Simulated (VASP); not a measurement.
A run of VASP 6.6.1:

INCAR

```
PREC     = Accurate       # precision mode
ENCUT    = 520            # plane-wave cutoff, eV
EDIFF    = 1E-6           # SCF threshold, eV
ISMEAR   = -1             # smearing method
SIGMA    = 0.05           # smearing width, eV
LREAL    = F              # projectors in reciprocal space
LASPH    = T              # aspherical terms in the spheres
NELM     = 150            # most SCF steps
ALGO     = Normal         # electronic algorithm
ISIF     = 2              # what is computed and relaxed
LWAVE    = F              # write WAVECAR
LCHARG   = F              # write CHGCAR
ISPIN    = 2              # spin polarisation
MAGMOM   = 0.651          # initial moments
LORBIT   = 11             # projections on sites
LMAXMIX  = 4              # l up to which the mixer works
GGA      = PS             # functional
NBANDS   = 15             # bands
```

KPOINTS

```
Automatic mesh
0
Gamma
  26 26 26
```

The input POSCAR:

```
Ni
1.0
    0.0000000000      1.6844861771      1.6844861771
    1.6844861771      0.0000000000      1.6844861771
    1.6844861771      1.6844861771      0.0000000000
Ni
1
Direct
    0.0000000000      0.0000000000      0.0000000000
```

Potentials or basis: VASP PAW PBE potentials, release 64 (Ni).

Command:

```bash
$ cat potpaw_PBE.64/Ni/POTCAR > POTCAR
$ mpirun -np 1 vasp_std > vasp.out
```

Hardware: 1 thread of Intel(R) Xeon(R) 6975P-C (Granite Rapids), with other jobs on the host.

Q: How long does it take, and how much memory?

A: It took 58 s on 1 thread of Intel(R) Xeon(R) 6975P-C (Granite Rapids), with other jobs on the host, peak memory 0.22 GiB. Counts: scf iterations 13, k points 511.
